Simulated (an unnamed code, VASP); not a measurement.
# One calculation of SnO, two programs

File INCAR:

```
SYSTEM = SnO
PREC = Accurate
ENCUT = 520
EDIFF = 1E-6
ISMEAR = 0
SIGMA = 0.15
LREAL = .FALSE.
LASPH = .TRUE.
NELM = 100
ALGO = Normal
ISIF = 2
LWAVE = .FALSE.
LCHARG = .FALSE.
GGA = PS
IVDW = 12
NBANDS = 28
```

KPOINTS

```
regular mesh
0
G
  14 14 12
  0 0 0
```

POSCAR

```
SnO
1.0
    3.5778189818      0.0000000000      0.0000000000
    0.0000000000      3.5778189818      0.0000000000
    0.0000000000      0.0000000000      5.4610202828
Sn O
2 2
Direct
    0.0000000000      0.5000000000      0.2385000000
    0.5000000000      0.0000000000      0.7615000000
    0.0000000000      0.0000000000      0.0000000000
    0.5000000000      0.5000000000      0.0000000000
```

Input for the unnamed code:

```yaml
crystal:
  lattice:
    - [3.5778189818, 0.0, 0.0]
    - [0.0, 3.5778189818, 0.0]
    - [0.0, 0.0, 5.4610202828]
  atoms:
    - { symbol: Sn, position: [0.0, 0.5, 0.2385] }
    - { symbol: Sn, position: [0.5, 0.0, 0.7615] }
    - { symbol: O, position: [0.0, 0.0, 0.0] }
    - { symbol: O, position: [0.5, 0.5, 0.0] }
basis:
  ecutwfc: 420
kpoints:
  mp_grid: { grid: [14, 14, 12] }
hamiltonian:
  xc: pbesol
  dispersion: d3bj
scf:
  occupations: { method: gaussian, width: 0.15 }
output:
  forces: true
  stress: true
  eigenvalues: true
```

Alike in both runs: task single point; functional PBEsol; dispersion D3(BJ); k mesh 14 × 14 × 12; occupations gaussian, width 0.15 eV; no spin polarisation.

|  | VASP | unnamed code |
| --- | --- | --- |
| version | VASP 6.6.1 | unnamed code |
| potentials or method | VASP PAW PBE potentials, release 64 (Sn_d, O) | scalar-relativistic, plane waves, PAW |
| plane-wave cutoff (eV) | 520 | 420 |
| valence electrons in the cell | 40 | 40 |

|  | VASP | unnamed code | unnamed code less VASP |
| --- | --- | --- | --- |
| gap on the k mesh at the Fermi level (eV) | none | none | - |
| pressure (GPa) | 0.4 | 0.1 | -0.25 |
| traceless stress, the component that is largest in VASP (GPa) | -11.78 | -11.85 | -0.069 |
| rms of the force components (eV/Å) | 0.539 | 0.572 | +0.0330 |

VASP's potentials were made for PBE, not for PBEsol. Atom by atom the forces differ by 0.033 eV/Å (rms over components). A gap of «none» marks a metal or a gap that the smearing closes.

Time and hardware:

|  | unnamed code | VASP |
| --- | --- | --- |
| wall time | 23 s | not given |
| run on | 1 thread | 1 core |
| processor | Arm Neoverse V1 | Intel Xeon 8259CL |
| launch command | `dft run input.yaml --threads 1 --pin off --max-ram 2560MiB --backend cpu --events-out ev --progress --plain --runs-dir out` | `mpirun -np 1 vasp_std > vasp.out` |

Each run was timed once on a host shared with other jobs, which can slow it. A time includes anything else that the run computed. The unnamed code was a development build. These times show the scale of the cost.
